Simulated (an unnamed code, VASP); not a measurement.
# TaC: VASP beside the unnamed code

```
Ta C
1.0
     0.00000    2.23772    2.23772
     2.23772    0.00000    2.23772
     2.23772    2.23772    0.00000
Ta C
1 1
Direct
  0.00000 0.00000 0.00000
  0.50000 0.50000 0.50000
```

Change from the starting cell: volume scaled by 1.02.

Alike in both runs: task single point; functional LDA; k mesh 10 × 10 × 10; occupations fermi-dirac, width 0.05 eV; no spin polarisation.

|  | VASP | unnamed code |
| --- | --- | --- |
| version | VASP 6.6.1 | unnamed code |
| potentials or method | VASP PAW LDA potentials, release 64 (Ta_pv, C), cutoff 600 eV | all-electron LAPW, scalar-relativistic |

The unnamed code gave:

```
gap on the k mesh at the Fermi level (eV) : none
pressure (GPa)                            : -13.9
```

Problem. Estimate VASP's values.

Solution. gap on the k mesh at the Fermi level (eV): none; pressure (GPa): -12.3.

LDA's correlation is that of Perdew and Zunger in VASP and of Perdew and Wang (1992) in the unnamed code. A gap of «none» marks a metal or a gap that the smearing closes. The unnamed code ran all-electron here, and VASP with PAW potentials.

Spin-orbit coupling is off throughout.

Cost of the runs:

|  | VASP | unnamed code |
| --- | --- | --- |
| wall time | not given | 6.1 s |
| run on | 1 core | 1 thread |
| processor | Intel Xeon Platinum 8488C (Sapphire Rapids) | Intel Xeon 6975P-C (Granite Rapids) |
| launch command | `mpirun -np 1 vasp_std > vasp.out` | `dft run input.yaml --threads 1 --pin off --max-ram 3072MiB --backend cpu --events-out ev --progress --plain --runs-dir out` |

Each run was timed once on a shared host, so it is rough. A run may also have computed things that aren't shown. The unnamed code was a development build.
